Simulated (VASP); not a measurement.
# ZnS (P3m1) in VASP: single point with PBE

Aim: the single point of ZnS with PBE.

Program: VASP 6.6.1. These are calculated values, not measurements. Logs are shortened: lines on timing, memory, paths and dates and some standing lists are left out, and cuts for length are marked.

**1. The cell of the first run**

It takes space group P3m1 (No. 156, trigonal). Conventional cell: a = 3.845 Å, b = 3.845 Å, c = 6.305 Å, α = 90.00°, β = 90.00°, γ = 120.00°. Zn (site symmetry 3m) has 4 S at 2.23 to 2.32 Å within 2.9 Å. Within 3.2 Å of Zn (site symmetry 3m) lie 4 S at 2.39 to 2.50 Å. S (site symmetry 3m) has 4 Zn at 2.23 to 2.39 Å within 2.9 Å. Within 3.1 Å of S (site symmetry 3m) lie 4 Zn at 2.32 to 2.50 Å.

**2. Single point, PBE (atoms displaced along a vibrational mode)**

INCAR

```
SYSTEM = ZnS
PREC = Accurate
ENCUT = 520
EDIFF = 1E-6
ISMEAR = 0
SIGMA = 0.05
LREAL = .FALSE.
LASPH = .TRUE.
NELM = 80
ALGO = Normal
ISIF = 2
LWAVE = .FALSE.
LCHARG = .FALSE.
GGA = PE
NBANDS = 46
```

KPOINTS

```
regular mesh
0
G
  8 4 4
  0 0 0
```

POSCAR

```
ZnS
1.0
   -3.8454929876      0.0000000000      0.0000000000
    0.0000000000      0.0000000000     -6.3053333116
    0.0000000000     -6.6605892347      0.0000000000
Zn S
4 4
Direct
    0.5000000000      0.9926175073      0.1666680070
    0.0000000000      0.9926175073      0.6666680070
    0.0000000000      0.4969429125      0.3333346736
    0.5000000000      0.4969429125      0.8333346736
    0.5000000000      0.6392512977      0.1666639335
    0.0000000000      0.6392512977      0.6666639335
    0.0000000000      0.1011882825      0.3333306001
    0.5000000000      0.1011882825      0.8333306001
```

Potentials or basis: VASP PAW PBE potentials, release 64 (Zn, S).

On the command line:

```console
cat potpaw_PBE.64/Zn/POTCAR potpaw_PBE.64/S/POTCAR > POTCAR
mpirun -np 1 vasp_std > vasp.out
```

OUTCAR:

```text
SYSTEM = ZnS
   PREC = Accurate
   ENCUT = 520
   EDIFF = 1E-6
   ISMEAR = 0
   LREAL = .FALSE.
   LASPH = .TRUE.
   NELM = 80
   ISIF = 2
   GGA = PE

 ion  position               nearest neighbor table
   1  0.500  0.993  0.167-   5 2.23   7 2.32   7 2.32   8 2.32
   2  0.000  0.993  0.667-   6 2.23   8 2.32   8 2.32   7 2.32
   3  0.000  0.497  0.333-   6 2.39   5 2.39   5 2.39   7 2.50
   4  0.500  0.497  0.833-   5 2.39   6 2.39   6 2.39   8 2.50
   5  0.500  0.639  0.167-   1 2.23   4 2.39   3 2.39   3 2.39
   6  0.000  0.639  0.667-   2 2.23   3 2.39   4 2.39   4 2.39
   7  0.000  0.101  0.333-   1 2.32   1 2.32   2 2.32   3 2.50
   8  0.500  0.101  0.833-   2 2.32   2 2.32   1 2.32   4 2.50

  LATTYP: Found a simple orthorhombic cell.
 ALAT       =     3.8454929876
 B/A-ratio  =     1.6396683941
 C/A-ratio  =     1.7320508076

  Lattice vectors:

 A1 = (  -3.8454929876,   0.0000000000,   0.0000000000)
 A2 = (   0.0000000000,   0.0000000000,  -6.3053333116)
 A3 = (   0.0000000000,  -6.6605892347,   0.0000000000)

Analysis of symmetry for initial positions (statically):
=====================================================================
 Subroutine PRICEL returns following result:

  LATTYP: Found a hexagonal cell.
 ALAT       =     3.8454929876
 C/A-ratio  =     1.6396683941

  Lattice vectors:

 A1 = (  -1.9227464938,  -3.3302946173,   0.0000000000)
 A2 = (  -1.9227464938,   3.3302946173,   0.0000000000)
 A3 = (   0.0000000000,   0.0000000000,  -6.3053333116)

   2 primitive cells build up your supercell.

 Routine SETGRP: Setting up the symmetry group for a
 simple orthorhombic supercell.

 Subroutine GETGRP returns: Found  2 space group operations
 (whereof  2 operations were pure point group operations)
 out of a pool of  8 trial point group operations.

The static configuration has the point symmetry C_1h.

Analysis of symmetry for dynamics (positions and initial velocities):
=====================================================================
 Subroutine PRICEL returns following result:

  LATTYP: Found a hexagonal cell.
 ALAT       =     3.8454929876
 C/A-ratio  =     1.6396683941

  Lattice vectors:

 A1 = (  -1.9227464938,  -3.3302946173,   0.0000000000)
 A2 = (  -1.9227464938,   3.3302946173,   0.0000000000)
 A3 = (   0.0000000000,   0.0000000000,  -6.3053333116)

   2 primitive cells build up your supercell.

 Routine SETGRP: Setting up the symmetry group for a
 simple orthorhombic supercell.

 Subroutine GETGRP returns: Found  2 space group operations
 (whereof  2 operations were pure point group operations)
 out of a pool of  8 trial point group operations.

The dynamic configuration has the point symmetry C_1h.

 Subroutine INISYM returns: Found  2 space group operations
 (whereof  2 operations are pure point group operations),
 and found     2 'primitive' translations

----------------------------------------------------------------------------------------

                                     Primitive cell

  volume of cell :      80.7500

  direct lattice vectors                    reciprocal lattice vectors
    -1.922746494 -3.330294617  0.000000000    -0.260044682 -0.150136867  0.000000000
    -1.922746494  3.330294617  0.000000000    -0.260044682  0.150136867  0.000000000
     0.000000000  0.000000000 -6.305333312     0.000000000  0.000000000 -0.158595898

  length of vectors
     3.845492988  3.845492988  6.305333312     0.300273734  0.300273734  0.158595898

  position of ions in fractional coordinates (direct lattice)
     0.666668007  0.333331993  0.992617507
     0.333334674  0.666665326  0.496942913
     0.666663933  0.333336067  0.639251298
     0.333330600  0.666669400  0.101188282

  ion indices of the primitive-cell ions
   primitive index   ion index
                 1           1
                 2           4
                 3           5
                 4           8

----------------------------------------------------------------------------------------

 KPOINTS: regular mesh

Automatic generation of k-mesh.
 Grid dimensions read from file:
 generate k-points for:    8    4    4

 Generating k-lattice:

  Cartesian coordinates                     Fractional coordinates (reciprocal lattice)
    -0.032505585  0.000000000  0.000000000     0.125000000  0.000000000  0.000000000
     0.000000000  0.000000000 -0.039648975     0.000000000  0.250000000  0.000000000
     0.000000000 -0.037534217  0.000000000     0.000000000  0.000000000  0.250000000

  Length of vectors
     0.032505585  0.039648975  0.037534217

  Shift w.r.t. Gamma in fractional coordinates (k-lattice)
     0.000000000  0.000000000  0.000000000

 Subroutine IBZKPT returns following result:
 ===========================================

 Found     50 irreducible k-points:

 Following reciprocal coordinates:
            Coordinates               Weight
  0.000000  0.000000  0.000000      1.000000
  0.125000  0.000000  0.000000      2.000000
  0.250000  0.000000  0.000000      2.000000
  0.375000  0.000000  0.000000      2.000000
  0.500000  0.000000  0.000000      1.000000
  0.000000  0.250000  0.000000      2.000000
[... 16 lines left out ...]
  0.125000  0.250000  0.250000      4.000000
 -0.125000  0.250000 -0.250000      4.000000
 [... further k-points ...]
   k-points           NKPTS =     50   k-points in BZ     NKDIM =     50   number of bands    NBANDS=     46
   number of dos      NEDOS =    301   number of ions     NIONS =      8
   total plane-waves  NPLWV =  72000
   dimension x,y,z NGX =    30 NGY =   48 NGZ =   50
   dimension x,y,z NGXF=    60 NGYF=   96 NGZF=  100
   ions per type =               4   4
   NGX,Y,Z   is equivalent  to a cutoff of  12.97, 12.66, 12.48 a.u.
   NGXF,Y,Z  is equivalent  to a cutoff of  25.94, 25.31, 24.96 a.u.
 SYSTEM =  ZnS
   PREC   = accura    normal or accurate (medium, high low for compatibility)
   ISTART =      0    job   : 0-new  1-cont  2-samecut
   ICHARG =      2    charge: 1-file 2-atom 10-const
   ISPIN  =      1    spin polarized calculation?
   LNONCOLLINEAR =      F non collinear calculations
   LSORBIT =      F    spin-orbit coupling
   LASPH  =      T    aspherical Exc in radial PAW
   ENCUT  =  520.0 eV  38.22 Ry    6.18 a.u.   7.15 11.72 12.38*2*pi/ulx,y,z
   NELM   =     80;   NELMIN=  2; NELMDL= -5     # of ELM steps
   EDIFF  = 0.1E-05   stopping-criterion for ELM
   LREAL  =      F    real-space projection
   EDIFFG = 0.1E-04   stopping-criterion for IOM
   NSW    =      0    number of steps for IOM
   IBRION =     -1    ionic relax: 0-MD 1-quasi-New 2-CG
   NFREE  =      0    steps in history (QN), initial steepest desc. (CG)
   ISIF   =      2    stress and relaxation
   ISYM   =      2    0-nonsym 1-usesym 2-fastsym
   POTIM  = 0.5000    time-step for ionic-motion
   TEBEG  =    0.0;   TEEND  =   0.0 temperature during run
   PSTRESS=    0.0 pullay stress
   NELECT =      72.0000    total number of electrons
   NUPDOWN=      -1.0000    fix difference up-down
   EMIN   =  10.00;   EMAX   =-10.00  energy-range for DOS
   EFERMI =   0.00;   METHOD = LEGACY
   ISMEAR =     0;   SIGMA  =   0.05  broadening in eV -4-tet -1-fermi 0-gaus
   EFERMI_NEDOS =   21; number of points for ismear=-14 and -15
   IALGO  =     38    algorithm
   IMIX   =      4    mixing-type and parameters
     AMIX     =   0.40;   BMIX     =  1.00
     AMIX_MAG =   1.60;   BMIX_MAG =  1.00
  volume/ion in A,a.u.               =      20.19       136.23
  Fermi-wavevector in a.u.,A,eV,Ry     =   1.250628  2.363344 21.280464  1.564070
  Thomas-Fermi vector in A             =   2.384613
   LORBIT       =      0    0 simple, 1 ext, 2 COOP (PROOUT), +10 PAW based schemes
   GGA     = PE    functional components
   LHFCALC =     F    Hartree Fock is set to
   AEXX    =    0.0000 exact exchange contribution
   IVDW    =     0    specifies the selected vdW correction
   LEPSILON=     F    determine dielectric tensor
   LRPA    =     F    only Hartree local field effects (RPA)
 non-spin polarized calculation
 Gauss-broadening in eV      SIGMA  =   0.05
  energy-cutoff  :      520.00
  volume of cell :      161.50
 maximum number of plane-waves:      4370
 NGX is ok and might be reduce to    30

 number of electron      71.9999958 magnetization

 Free energy of the ion-electron system (eV)
  ---------------------------------------------------
  ext. energy  EPLUGINS =         0.00000000
  ---------------------------------------------------
  free energy    TOTEN  =       -27.02088719 eV

  energy without entropy =      -27.02088719  energy(sigma->0) =      -27.02088719

 E-fermi :   2.1549     XC(G=0):  -9.5138

 val. band max:        1.9340547039   @ k =   0.0000   0.0000   0.0000
 cond. band min:       3.9407469661   @ k =   0.0000   0.0000   0.0000
 fundamental gap:      2.0066922622
 Fermi energy:         2.1548632764

 k-point     1 :       0.0000    0.0000    0.0000
  band No.  band energies     occupation
      1     -11.1345      2.00000
      2     -10.2501      2.00000
      3     -10.1948      2.00000
      4      -9.9136      2.00000
      5      -4.4080      2.00000
      6      -4.4002      2.00000
[... 38 lines left out ...]
     45       8.8342      0.00000
     46       9.2737      0.00000

 k-point     2 :       0.1250    0.0000    0.0000
  band No.  band energies     occupation
      1     -11.0584      2.00000
      2     -10.2071      2.00000
      3     -10.1538      2.00000
      4      -9.9145      2.00000
      5      -4.4106      2.00000
      6      -4.3814      2.00000
[... 38 lines left out ...]
     45       8.7825      0.00000
     46       9.3982      0.00000

 k-point     3 :       0.2500    0.0000    0.0000
  band No.  band energies     occupation
      1     -10.8477      2.00000
      2     -10.1025      2.00000
      3     -10.0519      2.00000
      4      -9.9352      2.00000
      5      -4.3987      2.00000
      6      -4.3423      2.00000
[... 1018 lines left out ...]
     45       8.6358      0.00000
     46       9.0068      0.00000

 k-point    24 :      -0.1250    0.2500   -0.2500
  band No.  band energies     occupation
      1     -10.8669      2.00000
      2     -10.3260      2.00000
      3     -10.2271      2.00000
      4      -9.9687      2.00000
      5      -4.4191      2.00000
      6      -4.3771      2.00000
[... 38 lines left out ...]
     45       8.6919      0.00000
     46       8.9046      0.00000

 [... further k-points ...]

------------------------ aborting loop because EDIFF is reached ----------------------------------------

  FORCE on cell =-STRESS in cart. coord.  units (eV):
  Direction    XX          YY          ZZ          XY          YZ          ZX
  --------------------------------------------------------------------------------------
  -------------------------------------------------------------------------------------
  Total        0.4400362      0.4392386      1.9340122      0.0000000      0.0006799      0.0000000
  in kB        4.3654224      4.3575096     19.1865583      0.0000000      0.0067454      0.0000000
  external PRESSURE =       9.3031634 kB  Pullay stress =       0.0000000 kB

 VOLUME and BASIS-vectors are now :
 -----------------------------------------------------------------------------
  energy-cutoff  :      520.00
  volume of cell :      161.50
      direct lattice vectors                 reciprocal lattice vectors
    -3.845492988  0.000000000  0.000000000    -0.260044682  0.000000000  0.000000000
     0.000000000  0.000000000 -6.305333312     0.000000000  0.000000000 -0.158595898
     0.000000000 -6.660589235  0.000000000     0.000000000 -0.150136867  0.000000000

 POSITION                                       TOTAL-FORCE (eV/Angst)
 -----------------------------------------------------------------------------------
     -1.92275     -1.11011     -6.25878         0.000000     -0.000551     -0.606876
      0.00000     -4.44040     -6.25878         0.000000     -0.000551     -0.606876
      0.00000     -2.22021     -3.13339        -0.000000      0.000871      0.161865
     -1.92275     -5.55050     -3.13339        -0.000000      0.000871      0.161865
     -1.92275     -1.11008     -4.03069        -0.000000     -0.000066      1.725328
      0.00000     -4.44037     -4.03069        -0.000000     -0.000066      1.725328
      0.00000     -2.22018     -0.63803        -0.000000     -0.000254     -1.280317
     -1.92275     -5.55047     -0.63803        -0.000000     -0.000254     -1.280317
 -----------------------------------------------------------------------------------
    total drift:                               -0.000000      0.000140     -0.000006

  FREE ENERGIE OF THE ION-ELECTRON SYSTEM (eV)
  ---------------------------------------------------
  free  energy   TOTEN  =       -27.0208871861 eV

  energy  without entropy=      -27.0208871861  energy(sigma->0) =      -27.02088719
```

Run time: 4.7 min. Hardware: 1 thread of Intel Xeon Platinum 8559C (Emerald Rapids), shared host; peak memory 0.42 GiB.

What came out:

| Item | Value |
| --- | --- |
| Free energy | -27.0209 eV |
| Pressure | 0.9 GPa |
| Largest force | 1.725 eV/Å |
| Band gap on the k mesh | 2.01 eV |

Forces on the atoms (eV/Å):
```
Zn   0.000 -0.001 -0.607
Zn   0.000 -0.001 -0.607
Zn   0.000  0.001  0.162
Zn   0.000  0.001  0.162
S    0.000  0.000  1.725
S    0.000  0.000  1.725
S    0.000  0.000 -1.280
S    0.000  0.000 -1.280
```

Caveat: the cell differs from its parent crystal (atoms displaced along a vibrational mode); forces of over 1 eV/Å act on the atoms, so gaps and moduli don't describe the material at rest.
